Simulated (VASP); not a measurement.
A run of VASP 6.6.1 is set up as follows.

The input INCAR:

```
ALGO = Normal ; EDIFF = 1E-6
ENCUT = 420 ; GGA_COMPAT = False
ISIF = 2 ; ISMEAR = -1
LASPH = True ; LCHARG = False
LREAL = Auto ; LWAVE = False
NBANDS = 82 ; NELECT = 120.0
NELM = 120 ; PREC = Accurate
SIGMA = 0.01
```

File KPOINTS:

```
Automatic mesh
0
Gamma
  1 1 1
  0.25 0.25 0.25
```

POSCAR

```
B16P15
1.0
   -4.5480984000      4.5480984000     -4.5480984000
    4.5480984000      4.5480984000      4.5480984000
    4.5480984000     -4.5480984000     -4.5480984000
B P
16 15
Direct
    0.0042633200     -0.0018668100      0.0028050500
    0.0043211400      0.2500258500      0.8055554400
    0.0043319000      0.5554232600      0.5002325200
    0.0042310200      0.7526348200      0.2482788600
    0.2562499100      0.0046457200      0.7520920400
    0.3097215700      0.2499836600      0.5001531800
    0.2562345100      0.5019499300      0.2548043500
    0.2496535100      0.7473888600     -0.0024346800
    0.5070513900     -0.0018799700      0.5002437800
    0.5069793300      0.2500591200      0.2482692200
    0.5015972600      0.4953588400     -0.0025273000
    0.5015212100      0.7473262300      0.7454965700
    0.6988093300     -0.0554846600      0.1946875200
    0.7524076900      0.2500454700      0.0028850500
    0.7589968600      0.5020139000      0.7521641500
    0.7523824400      0.7526936700      0.5002444100
    0.0043219200     -0.0040660200      0.7495996700
    0.5078623300      0.5041612300      0.7542897900
    0.0043089900      0.4994420600      0.2461251500
    0.0042900700      0.7501164600      0.0002822700
    0.2537143500     -0.0041680100      0.5001462400
    0.2536988100      0.2500237600      0.2460240100
    0.2583841400      0.5041231700      0.0037021800
    0.2583678700      0.7535822300      0.7543212400
    0.5007651900      0.0006176300      0.2507710700
    0.5042898500      0.2499694200      0.0001058400
    0.5043046100      0.7500034200      0.5001829800
    0.7547759700      0.0005552800     -0.0034572000
    0.7502805300      0.2501129900      0.7496368100
    0.7502443100      0.4994703200      0.5002374400
    0.7547742200      0.7463672700      0.2507337100
```

Potentials or basis: VASP PAW LDA potentials, release 64 (B, P).

Command:

```bash
$ cat potpaw_LDA.64/B/POTCAR potpaw_LDA.64/P/POTCAR > POTCAR
$ mpirun -np 1 vasp_std > vasp.out
```

(1) Estimate the largest force.

## Answers

(1) 0.108 eV/Å.

Caveat: the k points lie up to 0.98 Å⁻¹ apart, too coarse for converged energies, forces and pressures; the cell carries a net charge on a neutralising background, which shifts energy and pressure.

The LDA single point behind this (31 atoms in its input) needed 49 s (wall time) on one MPI rank of Intel Xeon (Emerald Rapids). The host was shared with other jobs, which can slow a run.
